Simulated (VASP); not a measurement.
# ScIn3N2 (Cmmm) in VASP: single point with PBE

Aim: the single point of ScIn3N2 with PBE.

Program: VASP 6.6.1. These are calculated values, not measurements. Logs are shortened: lines on timing, memory, paths and dates and some standing lists are left out, and cuts for length are marked.

**1. The cell of the first run**

The structure is orthorhombic, space group Cmmm (No. 65). Conventional cell: a = 4.788 Å, b = 6.052 Å, c = 7.992 Å, α = 90.00°, β = 90.00°, γ = 90.00°. Within 3.2 Å of Sc (site symmetry mmm) lie 8 In at 2.39 to 3.10 Å. In (site symmetry mm2) has 1 In at 1.96 Å and 1 N at 2.03 Å within 2.6 Å. In (site symmetry mmm) has 2 In at 1.96 Å and 2 Sc at 2.39 Å within 2.6 Å. N (site symmetry mmm) has 4 N at 2.39 to 3.03 Å and 4 In at 3.14 Å within 3.2 Å. N (site symmetry mmm) has 2 In at 2.03 Å and 2 N at 2.39 Å within 2.7 Å.

The cell was generated, and may not be a known phase.

**2. Single point, PBE, collinear spin, ferromagnetic start**

File INCAR:

```
SYSTEM = ScIn3N2
  PREC = Accurate
  ENCUT = 520
  EDIFF = 1E-6
  ISMEAR = 0
  SIGMA = 0.1
  LREAL = .FALSE.
  LASPH = .TRUE.
  NELM = 150
  ALGO = Normal
  ISIF = 2
  LWAVE = .FALSE.
  LCHARG = .FALSE.
  ISPIN = 2
  MAGMOM = 0 0 0 0 1 1
  LORBIT = 11
  LMAXMIX = 4
  GGA = PE
  NBANDS = 43
```

File KPOINTS:

```
regular mesh
0
G
  4 4 2
  0 0 0
```

File POSCAR:

```
ScIn3N2
1.0
    2.3938443800     -3.0260744300      0.0000000000
    2.3938443800      3.0260744300      0.0000000000
    0.0000000000      0.0000000000      7.9917490500
Sc In N
1 3 2
Direct
    0.5000000000      0.5000000000      0.5000000000
    0.0000000000      0.0000000000      0.2544883100
    0.0000000000      0.0000000000      0.7455116900
    0.0000000000      0.0000000000      0.5000000000
    0.5000000000      0.5000000000      0.0000000000
    0.0000000000      0.0000000000      0.0000000000
```

Potentials or basis: VASP PAW PBE potentials, release 64 (Sc_sv, In_d, N).

The run is started by

```bash
> cat potpaw_PBE.64/Sc_sv/POTCAR potpaw_PBE.64/In_d/POTCAR potpaw_PBE.64/N/POTCAR > POTCAR
> mpirun -np 1 vasp_std > vasp.out
```

OUTCAR:

```text
SYSTEM = ScIn3N2
   PREC = Accurate
   ENCUT = 520
   EDIFF = 1E-6
   ISMEAR = 0
   LREAL = .FALSE.
   LASPH = .TRUE.
   NELM = 150
   ISIF = 2
   ISPIN = 2
   LORBIT = 11
   GGA = PE

 ion  position               nearest neighbor table
   1  0.500  0.500  0.500-   4 2.39   4 2.39   4 3.03   4 3.03   2 3.10   2 3.10   3 3.10   3 3.10
                             3 3.61   2 3.61   2 3.61   3 3.61
   2  0.000  0.000  0.254-   4 1.96   6 2.03   1 3.10   1 3.10   1 3.61   1 3.61   3 3.92
   3  0.000  0.000  0.746-   4 1.96   6 2.03   1 3.10   1 3.10   1 3.61   1 3.61   2 3.92
   4  0.000  0.000  0.500-   2 1.96   3 1.96   1 2.39   1 2.39   1 3.03   1 3.03
   5  0.500  0.500  0.000-
   6  0.000  0.000  0.000-   2 2.03   3 2.03

 -----------------------------------------------------------------------------
|                                                                             |
|           W    W    AA    RRRRR   N    N  II  N    N   GGGG   !!!           |
|           W    W   A  A   R    R  NN   N  II  NN   N  G    G  !!!           |
|           W    W  A    A  R    R  N N  N  II  N N  N  G       !!!           |
|           W WW W  AAAAAA  RRRRR   N  N N  II  N  N N  G  GGG   !            |
|           WW  WW  A    A  R   R   N   NN  II  N   NN  G    G                |
|           W    W  A    A  R    R  N    N  II  N    N   GGGG   !!!           |
|                                                                             |
|     The distance between some ions is very small. Please check the          |
|     nearest-neighbor list in the OUTCAR file.                               |
|     I HOPE YOU KNOW WHAT YOU ARE DOING!                                     |
|                                                                             |
 -----------------------------------------------------------------------------

  LATTYP: Found a base centered orthorhombic cell.
 ALAT       =     4.7876887600
 B/A-ratio  =     1.2641065791
 C/A-ratio  =     1.6692290269

  Lattice vectors:

 A1 = (   2.3938443800,  -3.0260744300,   0.0000000000)
 A2 = (   2.3938443800,   3.0260744300,   0.0000000000)
 A3 = (   0.0000000000,   0.0000000000,   7.9917490500)

Analysis of symmetry for initial positions (statically):
=====================================================================
 Subroutine PRICEL returns:
 Original cell was already a primitive cell.

 Routine SETGRP: Setting up the symmetry group for a
 base centered orthorhombic supercell.

 Subroutine GETGRP returns: Found  8 space group operations
 (whereof  8 operations were pure point group operations)
 out of a pool of  8 trial point group operations.

The static configuration has the point symmetry D_2h.

Analysis of symmetry for dynamics (positions and initial velocities):
=====================================================================
 Subroutine PRICEL returns:
 Original cell was already a primitive cell.

 Routine SETGRP: Setting up the symmetry group for a
 base centered orthorhombic supercell.

 Subroutine GETGRP returns: Found  8 space group operations
 (whereof  8 operations were pure point group operations)
 out of a pool of  8 trial point group operations.

The dynamic configuration has the point symmetry D_2h.

Analysis of structural, dynamic, and magnetic symmetry:
=====================================================================
 Subroutine PRICEL returns:
 Original cell was already a primitive cell.

 Routine SETGRP: Setting up the symmetry group for a
 base centered orthorhombic supercell.

 Subroutine GETGRP returns: Found  8 space group operations
 (whereof  8 operations were pure point group operations)
 out of a pool of  8 trial point group operations.

The overall configuration has the point symmetry D_2h.

 Subroutine INISYM returns: Found  8 space group operations
 (whereof  8 operations are pure point group operations),
 and found     1 'primitive' translations

----------------------------------------------------------------------------------------

                                     Primitive cell

  volume of cell :     115.7837

  direct lattice vectors                    reciprocal lattice vectors
     2.393844380 -3.026074430  0.000000000     0.208869049 -0.165230569  0.000000000
     2.393844380  3.026074430  0.000000000     0.208869049  0.165230569  0.000000000
     0.000000000  0.000000000  7.991749050     0.000000000  0.000000000  0.125129054

  length of vectors
     3.858447534  3.858447534  7.991749050     0.266322024  0.266322024  0.125129054

  position of ions in fractional coordinates (direct lattice)
     0.500000000  0.500000000  0.500000000
     0.000000000  0.000000000  0.254488310
     0.000000000  0.000000000  0.745511690
     0.000000000  0.000000000  0.500000000
     0.500000000  0.500000000  0.000000000
     0.000000000  0.000000000  0.000000000

  ion indices of the primitive-cell ions
   primitive index   ion index
                 1           1
                 2           2
                 3           3
                 4           4
                 5           5
                 6           6

----------------------------------------------------------------------------------------

 KPOINTS: regular mesh

Automatic generation of k-mesh.
 Grid dimensions read from file:
 generate k-points for:    4    4    2

 Generating k-lattice:

  Cartesian coordinates                     Fractional coordinates (reciprocal lattice)
     0.052217262 -0.041307642  0.000000000     0.250000000  0.000000000  0.000000000
     0.052217262  0.041307642  0.000000000     0.000000000  0.250000000  0.000000000
     0.000000000  0.000000000  0.062564527     0.000000000  0.000000000  0.500000000

  Length of vectors
     0.066580506  0.066580506  0.062564527

  Shift w.r.t. Gamma in fractional coordinates (k-lattice)
     0.000000000  0.000000000  0.000000000

 Subroutine IBZKPT returns following result:
 ===========================================

 Found     14 irreducible k-points:

 Following reciprocal coordinates:
            Coordinates               Weight
  0.000000  0.000000  0.000000      1.000000
  0.250000  0.000000  0.000000      4.000000
  0.500000  0.000000  0.000000      2.000000
  0.250000  0.250000  0.000000      2.000000
  0.500000  0.250000  0.000000      4.000000
 -0.250000  0.250000  0.000000      2.000000
  0.500000  0.500000  0.000000      1.000000
  0.000000  0.000000  0.500000      1.000000
  0.250000  0.000000  0.500000      4.000000
  0.500000  0.000000  0.500000      2.000000
  0.250000  0.250000  0.500000      2.000000
  0.500000  0.250000  0.500000      4.000000
 -0.250000  0.250000  0.500000      2.000000
  0.500000  0.500000  0.500000      1.000000
   k-points           NKPTS =     14   k-points in BZ     NKDIM =     14   number of bands    NBANDS=     43
   number of dos      NEDOS =    301   number of ions     NIONS =      6
   total plane-waves  NPLWV =  54000
   dimension x,y,z NGX =    30 NGY =   30 NGZ =   60
   dimension x,y,z NGXF=    60 NGYF=   60 NGZF=  120
   ions per type =               1   3   2
   NGX,Y,Z   is equivalent  to a cutoff of  12.93, 12.93, 12.48 a.u.
   NGXF,Y,Z  is equivalent  to a cutoff of  25.85, 25.85, 24.96 a.u.
 SYSTEM =  ScIn3N2
   PREC   = accura    normal or accurate (medium, high low for compatibility)
   ISTART =      0    job   : 0-new  1-cont  2-samecut
   ICHARG =      2    charge: 1-file 2-atom 10-const
   ISPIN  =      2    spin polarized calculation?
   LNONCOLLINEAR =      F non collinear calculations
   LSORBIT =      F    spin-orbit coupling
   LASPH  =      T    aspherical Exc in radial PAW
   ENCUT  =  520.0 eV  38.22 Ry    6.18 a.u.   7.17  7.17 14.86*2*pi/ulx,y,z
   NELM   =    150;   NELMIN=  2; NELMDL= -5     # of ELM steps
   EDIFF  = 0.1E-05   stopping-criterion for ELM
   LREAL  =      F    real-space projection
   EDIFFG = 0.1E-04   stopping-criterion for IOM
   NSW    =      0    number of steps for IOM
   IBRION =     -1    ionic relax: 0-MD 1-quasi-New 2-CG
   NFREE  =      0    steps in history (QN), initial steepest desc. (CG)
   ISIF   =      2    stress and relaxation
   ISYM   =      2    0-nonsym 1-usesym 2-fastsym
   POTIM  = 0.5000    time-step for ionic-motion
   TEBEG  =    0.0;   TEEND  =   0.0 temperature during run
   PSTRESS=    0.0 pullay stress
   NELECT =      60.0000    total number of electrons
   NUPDOWN=      -1.0000    fix difference up-down
   EMIN   =  10.00;   EMAX   =-10.00  energy-range for DOS
   EFERMI =   0.00;   METHOD = LEGACY
   ISMEAR =     0;   SIGMA  =   0.10  broadening in eV -4-tet -1-fermi 0-gaus
   EFERMI_NEDOS =   21; number of points for ismear=-14 and -15
   IALGO  =     38    algorithm
   IMIX   =      4    mixing-type and parameters
     AMIX     =   0.40;   BMIX     =  1.00
     AMIX_MAG =   1.60;   BMIX_MAG =  1.00
  volume/ion in A,a.u.               =      19.30       130.22
  Fermi-wavevector in a.u.,A,eV,Ry     =   1.314951  2.484896 23.525770  1.729095
  Thomas-Fermi vector in A             =   2.445168
   LORBIT       =     11    0 simple, 1 ext, 2 COOP (PROOUT), +10 PAW based schemes
   GGA     = PE    functional components
   LHFCALC =     F    Hartree Fock is set to
   AEXX    =    0.0000 exact exchange contribution
   IVDW    =     0    specifies the selected vdW correction
   LEPSILON=     F    determine dielectric tensor
   LRPA    =     F    only Hartree local field effects (RPA)
 spin polarized calculation
 Gauss-broadening in eV      SIGMA  =   0.10
  energy-cutoff  :      520.00
  volume of cell :      115.78
 maximum number of plane-waves:      3142
 NGX is ok and might be reduce to    30

 number of electron      60.0000026 magnetization       1.0670857

 Free energy of the ion-electron system (eV)
  ---------------------------------------------------
  ext. energy  EPLUGINS =         0.00000000
  ---------------------------------------------------
  free energy    TOTEN  =       -10.22216626 eV

  energy without entropy =      -10.20350393  energy(sigma->0) =      -10.21283510

 E-fermi :   6.1475     XC(G=0): -10.1691

 val. band max:        6.0865121061   @ k =   0.2500   0.2500   0.0000
 cond. band min:       6.1591511683   @ k =   0.2500   0.2500   0.0000
 fundamental gap:      0.0726390622
 Fermi energy:         6.1475166334

 spin component 1

 k-point     1 :       0.0000    0.0000    0.0000
  band No.  band energies     occupation
      1     -43.2411      1.00000
      2     -22.0911      1.00000
      3     -22.0102      1.00000
      4     -21.8675      1.00000
      5     -13.8262      1.00000
      6     -12.0492      1.00000
[... 619 lines left out ...]
     41      10.8392      0.00000
     42      11.0377      0.00000
 Fermi energy:         6.1475166334

 spin component 2

 k-point     1 :       0.0000    0.0000    0.0000
  band No.  band energies     occupation
      1     -43.3402      1.00000
      2     -22.2016      1.00000
      3     -22.1497      1.00000
      4     -21.9260      1.00000
      5     -13.8324      1.00000
      6     -12.0562      1.00000
[... 619 lines left out ...]
     41      10.7630      0.00000
     42      10.9409      0.00000
 [bands above 42 left out]

------------------------ aborting loop because EDIFF is reached ----------------------------------------

  FORCE on cell =-STRESS in cart. coord.  units (eV):
  Direction    XX          YY          ZZ          XY          YZ          ZX
  --------------------------------------------------------------------------------------
  -------------------------------------------------------------------------------------
  Total       23.4417817     -0.5202412     80.2899742      0.0000000      0.0000000      0.0000000
  in kB      324.3798328     -7.1989304   1111.0268307      0.0000000      0.0000000      0.0000000
  external PRESSURE =     476.0692444 kB  Pullay stress =       0.0000000 kB

 VOLUME and BASIS-vectors are now :
 -----------------------------------------------------------------------------
  energy-cutoff  :      520.00
  volume of cell :      115.78
      direct lattice vectors                 reciprocal lattice vectors
     2.393844380 -3.026074430  0.000000000     0.208869049 -0.165230569  0.000000000
     2.393844380  3.026074430  0.000000000     0.208869049  0.165230569  0.000000000
     0.000000000  0.000000000  7.991749050     0.000000000  0.000000000  0.125129054

 POSITION                                       TOTAL-FORCE (eV/Angst)
 -----------------------------------------------------------------------------------
      2.39384      0.00000      3.99587        -0.000000      0.000000     -0.000000
      0.00000      0.00000      2.03381         0.000000     -0.000000    -22.659625
      0.00000      0.00000      5.95794        -0.000000     -0.000000     22.659625
      0.00000      0.00000      3.99587        -0.000000     -0.000000     -0.000000
      2.39384      0.00000      0.00000        -0.000000     -0.000000     -0.000000
      0.00000      0.00000      0.00000        -0.000000     -0.000000     -0.000000
 -----------------------------------------------------------------------------------
    total drift:                                0.000000      0.000000      0.000000

  FREE ENERGIE OF THE ION-ELECTRON SYSTEM (eV)
  ---------------------------------------------------
  free  energy   TOTEN  =       -10.2221662591 eV

  energy  without entropy=      -10.2035039343  energy(sigma->0) =      -10.21283510

 total charge

# of ion       s       p       d       tot
------------------------------------------
    1        2.234   6.171   1.374   9.779
    2        0.979   0.954   9.997  11.930
    3        0.979   0.954   9.997  11.930
    4        1.142   1.734  10.057  12.933
    5        1.375   1.908   0.000   3.283
    6        1.289   2.230   0.000   3.519
--------------------------------------------------
tot          7.997  13.952  31.425  53.374

 magnetization (x)

# of ion       s       p       d       tot
------------------------------------------
    1       -0.001  -0.006  -0.120  -0.127
    2        0.002  -0.011  -0.006  -0.015
    3        0.002  -0.011  -0.006  -0.015
    4       -0.001  -0.001  -0.010  -0.012
    5        0.022   1.082   0.000   1.104
    6        0.006  -0.162   0.000  -0.157
--------------------------------------------------
tot          0.029   0.892  -0.142   0.779
```

It took 2.6 min on 1 thread of Intel Xeon Platinum 8488C (Sapphire Rapids), shared host; peak memory 0.31 GiB.

Results:

```
Free energy                                           : -10.2222 eV
Pressure                                              : 47.6 GPa
Largest force                                         : 22.660 eV/Å
Net moment                                            : 1.07 μB per cell
Site moments                                          : Sc -0.13; In -0.01; N +1.10, -0.16 μB
Valence electrons inside the program's atomic spheres : Sc 9.78; In 11.93, 12.93 (each value once); N 3.28, 3.52
```

Forces on the atoms (eV/Å):
```
Sc    0.000   0.000   0.000
In    0.000   0.000 -22.660
In    0.000   0.000  22.660
In    0.000   0.000   0.000
N     0.000   0.000   0.000
N     0.000   0.000   0.000
```

Stress tensor (GPa, compression positive):
```
 32.44   0.00   0.00
  0.00  -0.72   0.00
  0.00   0.00 111.10
```

Caveat: the k points lie up to 0.42 Å⁻¹ apart; atoms lie so close that the PAW spheres overlap strongly, which falsifies energies and pressures; spin-orbit coupling is left out, which moves the levels of the heavy elements; forces of over 1 eV/Å act on the atoms, so gaps and moduli don't describe the material at rest.
